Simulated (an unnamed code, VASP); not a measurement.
# Ag: VASP beside the unnamed code

Contents of INCAR:

```
PREC = Accurate ; ENCUT = 520
EDIFF = 1E-6 ; ISMEAR = 0
SIGMA = 0.1 ; LREAL = False
LASPH = True ; NELM = 80
ALGO = Fast ; ISIF = 2
LWAVE = False ; LCHARG = True
GGA = PE ; LELF = True
LVHAR = True ; NBANDS = 30
```

KPOINTS

```
Automatic mesh
0
Gamma
  24 24 6
```

Contents of POSCAR:

```
Ag
1.0
    2.9342680618      0.0000000000      0.0000000000
   -1.4671340309      2.5411506830      0.0000000000
    0.0000000000      0.0000000000      9.5826015726
Ag
4
Direct
    0.0000000000      0.0000000000      0.0000000000
    0.0000000000      0.0000000000      0.5000000000
    0.3333333333      0.6666666667      0.2500000000
    0.6666666667      0.3333333333      0.7500000000
```

Input for the unnamed code:

```yaml
crystal:
  lattice:
    - [2.9342680618, 0.0, 0.0]
    - [-1.4671340309, 2.541150683, 0.0]
    - [0.0, 0.0, 9.5826015726]
  atoms:
    - { symbol: Ag, position: [0.0, 0.0, 0.0] }
    - { symbol: Ag, position: [0.0, 0.0, 0.5] }
    - { symbol: Ag, position: [0.3333333333, 0.6666666667, 0.25] }
    - { symbol: Ag, position: [0.6666666667, 0.3333333333, 0.75] }
basis:
  ecutwfc: 420
kpoints:
  mp_grid: { grid: [24, 24, 6] }
hamiltonian:
  xc: pbe
scf:
  occupations: { method: gaussian, width: 0.1 }
output:
  forces: true
  stress: true
  eigenvalues: true
```

Alike in both runs: task single point; functional PBE; k mesh 24 × 24 × 6; occupations gaussian, width 0.1 eV; no spin polarisation.

|  | VASP | unnamed code |
| --- | --- | --- |
| version | VASP 6.6.1 | unnamed code |
| potentials or method | VASP PAW PBE potentials, release 64 (Ag) | scalar-relativistic, plane waves, PAW |
| plane-wave cutoff (eV) | 520 | 420 |
| valence electrons in the cell | 44 | 76 |

|  | VASP | unnamed code | unnamed code less VASP |
| --- | --- | --- | --- |
| gap on the k mesh at the Fermi level (eV) | none | none | - |
| pressure (GPa) | -0.2 | -0.1 | +0.09 |
| traceless stress, the component that is largest in VASP (GPa) | 0.14 | 0.15 | +0.004 |

A gap of «none» marks a metal or a gap that the smearing closes. VASP's potentials hold 44 valence electrons a cell and the unnamed code's 76, so a difference there can come from the potentials and not from the codes.

Run times:

- unnamed code: 18 s of wall time on 1 thread of an Intel Xeon Platinum 8488C (Sapphire Rapids), started by `dft run input.yaml --threads 1 --pin off --max-ram 2560MiB --backend cpu --events-out ev --progress --plain --runs-dir out`.

Each run was timed once on a shared host, so it is rough. A run may also have computed things that aren't shown. The unnamed code was a development build.
